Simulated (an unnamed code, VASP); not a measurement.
## ZnF2 in VASP and in the unnamed code

File POSCAR:

```
ZnF2
1.0
    4.7033647456      0.0000000000      0.0000000000
    0.0000000000      4.7033647456      0.0000000000
    0.0000000000      0.0000000000      3.1267863794
Zn F
2 4
Direct
    0.0000000000      0.0000000000      0.0000000000
    0.5000000000      0.5000000000      0.5000000000
    0.3031901719      0.3031901719      0.0000000000
    0.1968098281      0.8031901719      0.5000000000
    0.8031901719      0.1968098281      0.5000000000
    0.6968098281      0.6968098281      0.0000000000
```

File INCAR.step1:

```
PREC     = Accurate       # precision mode
ENCUT    = 660            # plane-wave cutoff, eV
ISMEAR   = 0              # smearing method
SIGMA    = 0.01           # smearing width, eV
LREAL    = False          # projectors in reciprocal space
LASPH    = True           # aspherical terms in the spheres
NELM     = 120            # most SCF steps
NBANDS   = 35             # bands
GGA      = PE             # functional
ALGO     = Normal         # electronic algorithm
EDIFF    = 1E-5           # SCF threshold, eV
LWAVE    = True           # write WAVECAR
LCHARG   = False          # write CHGCAR
GGA_COMPAT= False
```

Contents of INCAR.step2:

```
PREC     = Accurate       # precision mode
ENCUT    = 660            # plane-wave cutoff, eV
EDIFF    = 1E-6           # SCF threshold, eV
ISMEAR   = 0              # smearing method
SIGMA    = 0.01           # smearing width, eV
LREAL    = False          # projectors in reciprocal space
LASPH    = True           # aspherical terms in the spheres
NELM     = 120            # most SCF steps
ALGO     = Normal         # electronic algorithm
ISIF     = 2              # what is computed and relaxed
LWAVE    = False          # write WAVECAR
LCHARG   = False          # write CHGCAR
METAGGA  = R2SCAN         # meta-GGA
LMIXTAU  = True         
NBANDS   = 35             # bands
ISTART   = 1            
GGA_COMPAT= False
```

The input KPOINTS:

```
Automatic mesh
0
Gamma
  4 4 6
```

Input for the unnamed code:

```yaml
crystal:
  lattice:
    - [4.7033647456, 0.0, 0.0]
    - [0.0, 4.7033647456, 0.0]
    - [0.0, 0.0, 3.1267863794]
  atoms:
    - { symbol: Zn, position: [0.0, 0.0, 0.0] }
    - { symbol: Zn, position: [0.5, 0.5, 0.5] }
    - { symbol: F, position: [0.3031901719, 0.3031901719, 0.0] }
    - { symbol: F, position: [0.1968098281, 0.8031901719, 0.5] }
    - { symbol: F, position: [0.8031901719, 0.1968098281, 0.5] }
    - { symbol: F, position: [0.6968098281, 0.6968098281, 0.0] }
kpoints:
  mp_grid: { grid: [4, 4, 6] }
hamiltonian:
  xc: r2scan
scf:
  occupations: { method: fixed }
  n_extra_bands: 5
output:
  forces: true
  stress: true
  eigenvalues: true
```

Alike in both runs: task single point; functional r2SCAN; k mesh 4 × 4 × 6; no spin polarisation.

|  | VASP | unnamed code |
| --- | --- | --- |
| version | VASP 6.6.1 | unnamed code |
| potentials or method | VASP PAW PBE potentials, release 64 (Zn, F) | plane waves, PAW |
| plane-wave cutoff (eV) | 660 | 500 |
| occupations | gaussian, width 0.01 eV | fixed |
| valence electrons in the cell | 52 | 52 |

The unnamed code gave:

- gap on the k mesh at the Fermi level (eV): 4.28
- pressure (GPa): 0.0
- traceless stress, the component that is largest in VASP (GPa): 0.00
- rms of the force components (eV/Å): 0.000

Question: What did VASP give for the same quantities?

Answer: gap on the k mesh at the Fermi level (eV): 4.22; pressure (GPa): 0.3; traceless stress, the component that is largest in VASP (GPa): 0.16; rms of the force components (eV/Å): 0.007.

VASP's potentials were made for PBE, not for r2SCAN. Atom by atom the forces differ by 0.007 eV/Å (rms over components).

How long it took:

|  | VASP | unnamed code |
| --- | --- | --- |
| wall time | not given | 3.8 s |
| run on | 1 core | 2 threads |
| processor | Intel Xeon 6975P-C (Granite Rapids) | Arm Neoverse V2 |
| launch command | `mpirun -np 1 vasp_std > vasp.out` | `dft run input.yaml --threads 2 --pin off --max-ram 3686MiB --backend cpu --events-out ev --progress --plain --runs-dir out` |

Each run was timed once on a host shared with other jobs, which can slow it. A run may also have computed things that aren't shown. The unnamed code was a development build.
